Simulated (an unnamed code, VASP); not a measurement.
One calculation of Si, two programs

```
CELL_PARAMETERS angstrom
4.77974 -2.55644 0.00000
4.77974 2.55644 0.00000
0.00000 0.00000 5.32765
ATOMIC_POSITIONS crystal
Si 0.50000 0.50000 0.77051
Si 0.50000 0.50000 0.22949
Si 0.00000 0.00000 0.27051
Si 0.00000 0.00000 0.72949
Si 0.72622 0.72622 0.50000
Si 0.22622 0.22622 0.00000
Si 0.27378 0.27378 0.50000
Si 0.77378 0.77378 0.00000
```

Change from the starting cell: strain +0.050 along x and y, +0.000 along z, atoms carried along.

Alike in both runs: task single point; functional LDA; k mesh 10 × 10 × 8; occupations gaussian, width 0.15 eV; no spin polarisation.

|  | VASP | unnamed code |
| --- | --- | --- |
| version | VASP 6.6.1 | unnamed code |
| potentials or method | VASP PAW LDA potentials, release 64 (Si) | scalar-relativistic, plane waves, PAW |
| plane-wave cutoff (eV) | 520 | 420 |
| valence electrons in the cell | 32 | 32 |

```csv
,VASP,unnamed code,unnamed code less VASP
gap on the k mesh at the Fermi level (eV),none,none,-
pressure (GPa),-8.9,-8.9,-0.04
"traceless stress, the component that is largest in VASP (GPa)",3.81,3.80,-0.008
rms of the force components (eV/Å),0.066,0.066,+0.0001
```

LDA's correlation is that of Perdew and Zunger in VASP and of Perdew and Wang (1992) in the unnamed code. Atom by atom the forces differ by 0.000 eV/Å (rms over components). A gap of «none» marks a metal or a gap that the smearing closes.

How long it took:

- unnamed code: 11 s of wall time on 2 threads of a virtual AMD Turin (Zen 5), started by `dft run input.yaml --threads 2 --pin off --max-ram 5120MiB --backend cpu --events-out ev --progress --plain --runs-dir out`.

Each time is that of a single run on a shared host, so it is rough. A run may also have computed things that aren't shown. The unnamed code was a development build. These times show the scale of the cost.
